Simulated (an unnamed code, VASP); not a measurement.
# AgPt3: VASP beside the unnamed code

Contents of INCAR:

```
SYSTEM = AgPt3
  PREC = Accurate
  ENCUT = 470
  EDIFF = 1E-8
  ISMEAR = -1
  SIGMA = 0.08
  LREAL = .False.
  LASPH = .True.
  NELM = 120
  ALGO = Normal
  ISIF = 2
  LWAVE = .False.
  LCHARG = .False.
  LEFG = .True.
  NBANDS = 44
  GGA_COMPAT = .False.
```

File KPOINTS:

```
Automatic mesh
0
Gamma
  9 9 9
  0 0 0
```

Contents of POSCAR:

```
AgPt3
1.0
    3.9000000000      0.0195000000      0.0195000000
    0.0195000000      3.9000000000      0.0195000000
    0.0195000000      0.0195000000      3.9000000000
Ag Pt
1 3
Direct
    0.0000000000      0.0000000000      0.0000000000
    0.0000000000      0.5000000000      0.5000000000
    0.5000000000      0.0000000000      0.5000000000
    0.5000000000      0.5000000000      0.0000000000
```

Input for the unnamed code:

```yaml
crystal:
  lattice:
    - [3.9, 0.0195, 0.0195]
    - [0.0195, 3.9, 0.0195]
    - [0.0195, 0.0195, 3.9]
  atoms:
    - { symbol: Ag, position: [0.0, 0.0, 0.0] }
    - { symbol: Pt, position: [0.0, 0.5, 0.5] }
    - { symbol: Pt, position: [0.5, 0.0, 0.5] }
    - { symbol: Pt, position: [0.5, 0.5, 0.0] }
kpoints:
  mp_grid: { grid: [9, 9, 9] }
scf:
  occupations: { method: fermi_dirac, width: 0.08 }
hamiltonian:
  xc: lda
  pseudopotentials: { kind: paw }
output:
  forces: true
  stress: true
  eigenvalues: true
  efg: { contact_densities: true }
  write_density: true
  write_potential: true
  elf: true
  volumetric_format: npy
```

Change from the starting cell: equal xy, yz and zx shear strains of +1 %, PAW files.

Alike in both runs: task electric field gradients; functional LDA; k mesh 9 × 9 × 9; occupations fermi-dirac, width 0.08 eV; no spin polarisation.

|  | VASP | unnamed code |
| --- | --- | --- |
| version | VASP 6.6.1 | unnamed code |
| potentials or method | VASP PAW LDA potentials, release 64 (Ag_sv_GW, Pt_sv_GW) | PAW with the unnamed code's default frozen-core files, scalar-relativistic |
| plane-wave cutoff (eV) | 470 | 420 |
| valence electrons in the cell | 73 | 73 |

The unnamed code gave:

| Item | Value |
| --- | --- |
| size of Vzz on the site where it differs most (V/Å²) | 10.7 |

**Question.** Estimate VASP's values.

**Answer.** Size of Vzz on the site where it differs most (V/Å²): 21.9.

LDA's correlation is that of Perdew and Zunger in VASP and of Perdew and Wang (1992) in the unnamed code.

Neither program's run includes spin-orbit coupling.

How long it took:

- unnamed code: 8.6 s of wall time on 1 thread of an Intel Xeon 6975P-C (Granite Rapids), started by `dft run input.yaml --threads 1 --pin off --max-ram 4096MiB --backend cpu --events-out ev --progress --plain --runs-dir out`.

Each time is that of a single run on a host shared with other jobs, which can slow it. A run may also have computed things that aren't shown. The unnamed code was a development build. These times show the scale of the cost.
